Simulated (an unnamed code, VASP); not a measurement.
One calculation of Si, two programs

Contents of INCAR:

```
SYSTEM = Si
PREC     = Accurate       ! precision mode
ENCUT    = 500            ! plane-wave cutoff, eV
EDIFF    = 1E-6           ! SCF threshold, eV
ISMEAR   = 0              ! smearing method
SIGMA    = 0.15           ! smearing width, eV
LREAL    = .FALSE.        ! projectors in reciprocal space
LASPH    = .TRUE.         ! aspherical terms in the spheres
NELM     = 120            ! most SCF steps
ALGO     = Normal         ! electronic algorithm
ISIF     = 2              ! what is computed and relaxed
LWAVE    = .FALSE.        ! write WAVECAR
LCHARG   = .FALSE.        ! write CHGCAR
GGA      = CA             ! functional
NBANDS   = 21             ! bands
GGA_COMPAT= .FALSE.
```

The input KPOINTS:

```
Automatic mesh
0
G
  25 25 5
  0 0 0
```

POSCAR

```
Si
1.0
   -2.6510666862      0.0000000000      0.0000000000
   -1.3255333431     -2.2958910974      0.0000000000
    0.0000000000      0.0000000000     13.3252272404
Si
6
Direct
    0.3333333333      0.3333333333      0.9373212553
    0.3333333333      0.3333333333      0.2556454637
    0.3333333333      0.3333333333      0.5964833595
    0.6666666667      0.6666666667      0.0852265158
    0.6666666667      0.6666666667      0.4260644116
    0.6666666667      0.6666666667      0.7669023074
```

Input for the unnamed code:

```yaml
crystal:
  lattice:
    - [-2.6510666862, 0.0, 0.0]
    - [-1.3255333431, -2.2958910974, 0.0]
    - [0.0, 0.0, 13.3252272404]
  atoms:
    - { symbol: Si, position: [0.3333333333, 0.3333333333, 0.9373212553] }
    - { symbol: Si, position: [0.3333333333, 0.3333333333, 0.2556454637] }
    - { symbol: Si, position: [0.3333333333, 0.3333333333, 0.5964833595] }
    - { symbol: Si, position: [0.6666666667, 0.6666666667, 0.0852265158] }
    - { symbol: Si, position: [0.6666666667, 0.6666666667, 0.4260644116] }
    - { symbol: Si, position: [0.6666666667, 0.6666666667, 0.7669023074] }
basis:
  ecutwfc: 420
kpoints:
  mp_grid: { grid: [25, 25, 5] }
hamiltonian:
  xc: lda
scf:
  occupations: { method: gaussian, width: 0.15 }
output:
  forces: true
  stress: true
  eigenvalues: true
```

Alike in both runs: task single point; functional LDA; k mesh 25 × 25 × 5; occupations gaussian, width 0.15 eV; no spin polarisation.

|  | VASP | unnamed code |
| --- | --- | --- |
| version | VASP 6.6.1 | unnamed code |
| potentials or method | VASP PAW LDA potentials, release 64 (Si) | scalar-relativistic, plane waves, PAW |
| plane-wave cutoff (eV) | 500 | 420 |
| valence electrons in the cell | 24 | 24 |

```tsv
	VASP	unnamed code	unnamed code less VASP
gap on the k mesh at the Fermi level (eV)	none	none	-
pressure (GPa)	3.0	2.9	-0.06
traceless stress, the component that is largest in VASP (GPa)	1.16	1.14	-0.027
rms of the force components (eV/Å)	0.362	0.362	0.0000
```

LDA's correlation is that of Perdew and Zunger in VASP and of Perdew and Wang (1992) in the unnamed code. Atom by atom the forces differ by 0.000 eV/Å (rms over components). A gap of «none» marks a metal or a gap that the smearing closes.

Run times:

|  | unnamed code | VASP |
| --- | --- | --- |
| wall time | 37 s | not given |
| run on | 2 threads | 1 core |
| processor | Intel Xeon at 2.5 GHz (Skylake/Cascade Lake) | virtual AMD Turin |
| launch command | `dft run input.yaml --threads 2 --pin off --max-ram 5120MiB --backend cpu --events-out ev --progress --plain --runs-dir out` | `mpirun -np 1 vasp_std > vasp.out` |

Each time is that of a single run on a shared host, so it is rough. A time includes anything else that the run computed. The unnamed code was a development build. These times show the scale of the cost.
